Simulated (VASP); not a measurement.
# Re (Pm-3m) in VASP: density of states with PBE

Aim: the density of states of Re with PBE.

Program: VASP 6.6.1. These are calculated values, not measurements. Logs are shortened: lines on timing, memory, paths and dates and some standing lists are left out, and cuts for length are marked.

### Step 1. The cell of the first run

Symmetry: Pm-3m, No. 221, cubic system. Conventional cell: a = 2.580 Å, b = 2.580 Å, c = 2.580 Å, α = 90.00°, β = 90.00°, γ = 90.00°. Within 3.4 Å of Re (site symmetry m-3m) lie 6 Re at 2.58 Å.

### Step 2. Density of states, PBE

The input, POSCAR:

```
Re
1.0
    2.5802829253      0.0000000000      0.0000000000
    0.0000000000      2.5802829253      0.0000000000
    0.0000000000      0.0000000000      2.5802829253
Re
1
Direct
    0.0000000000      0.0000000000      0.0000000000
```

The input, INCAR.step1:

```
PREC = Accurate
ENCUT = 520
EDIFF = 1E-7
ISMEAR = -1
SIGMA = 0.08
LREAL = F
LASPH = T
NELM = 60
ALGO = Normal
ISIF = 2
LWAVE = F
LCHARG = T
LMAXMIX = 4
GGA = PE
NBANDS = 10
```

The input, KPOINTS.step1:

```
Automatic mesh
0
Gamma
  12 12 12
```

The input, INCAR.step2:

```
PREC = Accurate
ENCUT = 520
EDIFF = 1E-7
ISMEAR = -5
SIGMA = 0.08
LREAL = F
LASPH = T
NELM = 60
ALGO = Normal
ISIF = 2
LWAVE = F
LCHARG = F
LMAXMIX = 4
GGA = PE
LORBIT = 11
NBANDS = 10
NEDOS = 1001
ICHARG = 11
```

The input, KPOINTS.step2:

```
Automatic mesh
0
Gamma
  18 18 18
```

Potentials or basis: VASP PAW PBE potentials, release 64 (Re).

Run with:

```bash
$ cat potpaw_PBE.64/Re/POTCAR > POTCAR
$ cp INCAR.step1 INCAR
$ cp KPOINTS.step1 KPOINTS
$ mpirun -np 1 vasp_std > vasp.out
$ cp INCAR.step2 INCAR
$ cp KPOINTS.step2 KPOINTS
$ mpirun -np 1 vasp_std > vasp.out
```

OUTCAR:

```text
PREC = Accurate
   ENCUT = 520
   EDIFF = 1E-7
   ISMEAR = -5
   LREAL = F
   LASPH = T
   NELM = 60
   ISIF = 2
   GGA = PE
   LORBIT = 11
   ICHARG = 11

 ion  position               nearest neighbor table
   1  0.000  0.000  0.000-

  LATTYP: Found a simple cubic cell.
 ALAT       =     2.5802829253

  Lattice vectors:

 A1 = (   2.5802829253,   0.0000000000,   0.0000000000)
 A2 = (   0.0000000000,   2.5802829253,   0.0000000000)
 A3 = (   0.0000000000,   0.0000000000,   2.5802829253)

Analysis of symmetry for initial positions (statically):
=====================================================================
 Subroutine PRICEL returns:
 Original cell was already a primitive cell.

 Routine SETGRP: Setting up the symmetry group for a
 simple cubic supercell.

 Subroutine GETGRP returns: Found 48 space group operations
 (whereof 48 operations were pure point group operations)
 out of a pool of 48 trial point group operations.

The static configuration has the point symmetry O_h .

Analysis of symmetry for dynamics (positions and initial velocities):
=====================================================================
 Subroutine PRICEL returns:
 Original cell was already a primitive cell.

 Routine SETGRP: Setting up the symmetry group for a
 simple cubic supercell.

 Subroutine GETGRP returns: Found 48 space group operations
 (whereof 48 operations were pure point group operations)
 out of a pool of 48 trial point group operations.

The dynamic configuration has the point symmetry O_h .

 Subroutine INISYM returns: Found 48 space group operations
 (whereof 48 operations are pure point group operations),
 and found     1 'primitive' translations

----------------------------------------------------------------------------------------

                                     Primitive cell

  volume of cell :      17.1792

  direct lattice vectors                    reciprocal lattice vectors
     2.580282925  0.000000000  0.000000000     0.387554400  0.000000000  0.000000000
     0.000000000  2.580282925  0.000000000     0.000000000  0.387554400  0.000000000
     0.000000000  0.000000000  2.580282925     0.000000000  0.000000000  0.387554400

  length of vectors
     2.580282925  2.580282925  2.580282925     0.387554400  0.387554400  0.387554400

  position of ions in fractional coordinates (direct lattice)
     0.000000000  0.000000000  0.000000000

  ion indices of the primitive-cell ions
   primitive index   ion index
                 1           1

----------------------------------------------------------------------------------------

 KPOINTS: Automatic mesh

Automatic generation of k-mesh.
 Grid dimensions read from file:
 generate k-points for:   18   18   18

 Generating k-lattice:

  Cartesian coordinates                     Fractional coordinates (reciprocal lattice)
     0.021530800  0.000000000  0.000000000     0.055555556  0.000000000  0.000000000
     0.000000000  0.021530800  0.000000000     0.000000000  0.055555556  0.000000000
     0.000000000  0.000000000  0.021530800     0.000000000  0.000000000  0.055555556

  Length of vectors
     0.021530800  0.021530800  0.021530800

  Shift w.r.t. Gamma in fractional coordinates (k-lattice)
     0.000000000  0.000000000  0.000000000

 TETIRR: Found   2900 inequivalent tetrahedra from    34992

 Subroutine IBZKPT returns following result:
 ===========================================

 Found    220 irreducible k-points:

 Following reciprocal coordinates:
            Coordinates               Weight
  0.000000  0.000000  0.000000      1.000000
  0.055556  0.000000  0.000000      6.000000
  0.111111  0.000000  0.000000      6.000000
  0.166667  0.000000  0.000000      6.000000
  0.222222  0.000000  0.000000      6.000000
  0.277778  0.000000  0.000000      6.000000
[... 16 lines left out ...]
  0.277778  0.111111  0.000000     24.000000
  0.333333  0.111111  0.000000     24.000000
 [... further k-points ...]
   k-points           NKPTS =    220   k-points in BZ     NKDIM =    220   number of bands    NBANDS=     10
   number of dos      NEDOS =   1001   number of ions     NIONS =      1
   total plane-waves  NPLWV =   8000
   dimension x,y,z NGX =    20 NGY =   20 NGZ =   20
   dimension x,y,z NGXF=    40 NGYF=   40 NGZF=   40
   ions per type =               1
   NGX,Y,Z   is equivalent  to a cutoff of  12.89, 12.89, 12.89 a.u.
   NGXF,Y,Z  is equivalent  to a cutoff of  25.77, 25.77, 25.77 a.u.
 SYSTEM =  unknown system
   PREC   = accura    normal or accurate (medium, high low for compatibility)
   ISTART =      0    job   : 0-new  1-cont  2-samecut
   ICHARG =     11    charge: 1-file 2-atom 10-const
   ISPIN  =      1    spin polarized calculation?
   LNONCOLLINEAR =      F non collinear calculations
   LSORBIT =      F    spin-orbit coupling
   LASPH  =      T    aspherical Exc in radial PAW
   ENCUT  =  520.0 eV  38.22 Ry    6.18 a.u.   4.80  4.80  4.80*2*pi/ulx,y,z
   NELM   =     60;   NELMIN=  2; NELMDL=  0     # of ELM steps
   EDIFF  = 0.1E-06   stopping-criterion for ELM
   LREAL  =      F    real-space projection
   EDIFFG = 0.1E-05   stopping-criterion for IOM
   NSW    =      0    number of steps for IOM
   IBRION =     -1    ionic relax: 0-MD 1-quasi-New 2-CG
   NFREE  =      0    steps in history (QN), initial steepest desc. (CG)
   ISIF   =      2    stress and relaxation
   ISYM   =      2    0-nonsym 1-usesym 2-fastsym
   POTIM  = 0.5000    time-step for ionic-motion
   TEBEG  =    0.0;   TEEND  =   0.0 temperature during run
   PSTRESS=    0.0 pullay stress
   NELECT =       7.0000    total number of electrons
   NUPDOWN=      -1.0000    fix difference up-down
   EMIN   =  10.00;   EMAX   =-10.00  energy-range for DOS
   EFERMI =   0.00;   METHOD = LEGACY
   ISMEAR =    -5;   SIGMA  =   0.08  broadening in eV -4-tet -1-fermi 0-gaus
   EFERMI_NEDOS =   21; number of points for ismear=-14 and -15
   IALGO  =     38    algorithm
   IMIX   =      4    mixing-type and parameters
     AMIX     =   0.40;   BMIX     =  1.00
     AMIX_MAG =   1.60;   BMIX_MAG =  1.00
  volume/ion in A,a.u.               =      17.18       115.93
  Fermi-wavevector in a.u.,A,eV,Ry     =   1.213687  2.293537 20.041887  1.473037
  Thomas-Fermi vector in A             =   2.349131
   LORBIT       =     11    0 simple, 1 ext, 2 COOP (PROOUT), +10 PAW based schemes
   GGA     = PE    functional components
   LHFCALC =     F    Hartree Fock is set to
   AEXX    =    0.0000 exact exchange contribution
   IVDW    =     0    specifies the selected vdW correction
   LEPSILON=     F    determine dielectric tensor
   LRPA    =     F    only Hartree local field effects (RPA)
 non-spin polarized calculation
 Fermi weights with tetrahedron method with Bloechl corrections
  energy-cutoff  :      520.00
  volume of cell :       17.18
 maximum number of plane-waves:       480
 NGX is ok and might be reduce to    20

 number of electron       7.0000001 magnetization

 Free energy of the ion-electron system (eV)
  ---------------------------------------------------
  ext. energy  EPLUGINS =         0.00000000
  ---------------------------------------------------
  free energy    TOTEN  =       -11.06501751 eV

  energy without entropy =      -11.06501751  energy(sigma->0) =      -11.06501751

 E-fermi :   6.6418     XC(G=0): -12.7283

 val. band max:        6.8122400766   @ k =   0.3333   0.3333   0.0000
 cond. band min:       6.5104080077   @ k =   0.5000   0.0000   0.0000
 fundamental gap:     -0.3018320688
 Fermi energy:         6.6417734033

 k-point     1 :       0.0000    0.0000    0.0000
  band No.  band energies     occupation
      1      -2.5562      2.00000
      2       1.3132      2.00000
      3       1.3133      2.00000
      4      10.0803      0.00000
      5      10.0803      0.00000
      6      10.0803      0.00000
      7      21.8974      0.00000
      8      21.8974      0.00000
      9      21.8974      0.00000
     10      27.8593      0.00000

 k-point     2 :       0.0556    0.0000    0.0000
  band No.  band energies     occupation
      1      -2.4541      2.00000
      2       1.3382      2.00000
      3       1.4200      2.00000
      4       9.9286      0.00000
      5       9.9286      0.00000
      6      10.0912      0.00000
      7      21.2820      0.00000
      8      22.1126      0.00000
      9      22.1126      0.00000
     10      28.4593      0.00000

 k-point     3 :       0.1111    0.0000    0.0000
  band No.  band energies     occupation
      1      -2.1631      2.00000
      2       1.4107      2.00000
      3       1.7404      2.00000
      4       9.5177      0.00000
      5       9.5177      0.00000
      6      10.1226      0.00000
      7      19.9452      0.00000
      8      22.7094      0.00000
      9      22.7094      0.00000
     10      28.4947      0.00000

 k-point     4 :       0.1667    0.0000    0.0000
  band No.  band energies     occupation
      1      -1.7255      2.00000
      2       1.5243      2.00000
      3       2.2694      2.00000
      4       8.9485      0.00000
      5       8.9485      0.00000
      6      10.1713      0.00000
      7      18.4629      0.00000
      8      23.5744      0.00000
      9      23.5745      0.00000
     10      26.7851      0.00000
[... 222 lines left out ...]
 k-point    22 :       0.2222    0.1111    0.0000
  band No.  band energies     occupation
      1      -0.8019      2.00000
      2       2.0013      2.00000
      3       3.1363      2.00000
      4       7.6953      0.00000
      5       8.3776      0.00000
      6       9.7212      0.00000
      7      17.7809      0.00000
      8      22.2517      0.00000
      9      25.4489      0.00000
     10      25.9140      0.00000

 k-point    23 :       0.2778    0.1111    0.0000
  band No.  band energies     occupation
      1      -0.2454      2.00000
      2       2.1711      2.00000
      3       3.8502      2.00000
      4       7.2188      0.00000
      5       7.7935      0.00000
      6       9.7933      0.00000
      7      16.5803      0.00000
      8      22.9676      0.00000
      9      24.9180      0.00000
     10      26.5409      0.00000

 k-point    24 :       0.3333    0.1111    0.0000
  band No.  band energies     occupation
      1       0.2975      2.00000
      2       2.3399      2.00000
      3       4.3288      2.00000
      4       7.0858     -0.05028
      5       7.2904      0.00000
      6       9.8636      0.00000
      7      15.6688      0.00000
      8      23.2198      0.00000
      9      24.5165      0.00000
     10      27.6231      0.00000

 [... further k-points ...]

------------------------ aborting loop because EDIFF is reached ----------------------------------------

  FORCE on cell =-STRESS in cart. coord.  units (eV):
  Direction    XX          YY          ZZ          XY          YZ          ZX
  --------------------------------------------------------------------------------------
  -------------------------------------------------------------------------------------
  Total       -0.2572739     -0.2572739     -0.2572739     -0.0000000      0.0000000     -0.0000000
  in kB      -23.9940910    -23.9940910    -23.9940910     -0.0000000      0.0000000     -0.0000000
  external PRESSURE =     -23.9940910 kB  Pullay stress =       0.0000000 kB

 VOLUME and BASIS-vectors are now :
 -----------------------------------------------------------------------------
  energy-cutoff  :      520.00
  volume of cell :       17.18
      direct lattice vectors                 reciprocal lattice vectors
     2.580282925  0.000000000  0.000000000     0.387554400  0.000000000  0.000000000
     0.000000000  2.580282925  0.000000000     0.000000000  0.387554400  0.000000000
     0.000000000  0.000000000  2.580282925     0.000000000  0.000000000  0.387554400

 POSITION                                       TOTAL-FORCE (eV/Angst)
 -----------------------------------------------------------------------------------
      0.00000      0.00000      0.00000         0.000000      0.000000      0.000000
 -----------------------------------------------------------------------------------
    total drift:                                0.000000      0.000000      0.000000

  FREE ENERGIE OF THE ION-ELECTRON SYSTEM (eV)
  ---------------------------------------------------
  free  energy   TOTEN  =       -11.0650175103 eV

  energy  without entropy=      -11.0650175103  energy(sigma->0) =      -11.06501751

 total charge

# of ion       s       p       d       tot
------------------------------------------
    1        0.653   0.495   4.905   6.054
```

Wall time 19 s (1 thread of Intel Xeon Platinum 8488C (Sapphire Rapids), shared host); peak memory 0.15 GiB.

What came out:

- Valence electrons inside the program's atomic spheres: Re 6.05

Levels at points of the mesh, in eV from the Fermi level:
```csv
k point,band 1,band 2,band 3,band 4,band 5,band 6,band 7
"(0.00, 0.00, 0.00)",-9.20,-5.33,-5.33,3.44,3.44,3.44,15.26
"(0.50, 0.00, 0.00)",-5.81,-4.41,-1.05,-0.13,-0.13,3.81,8.21
"(0.50, 0.50, 0.00)",-6.31,-3.86,0.58,0.58,4.61,4.61,6.03
"(0.50, 0.50, 0.50)",-4.74,-4.74,-4.74,6.29,6.29,7.93,11.44
```

Caveat: spin-orbit coupling is left out, which moves the levels of the heavy elements; tetrahedron occupations give inexact forces and stress in metals.
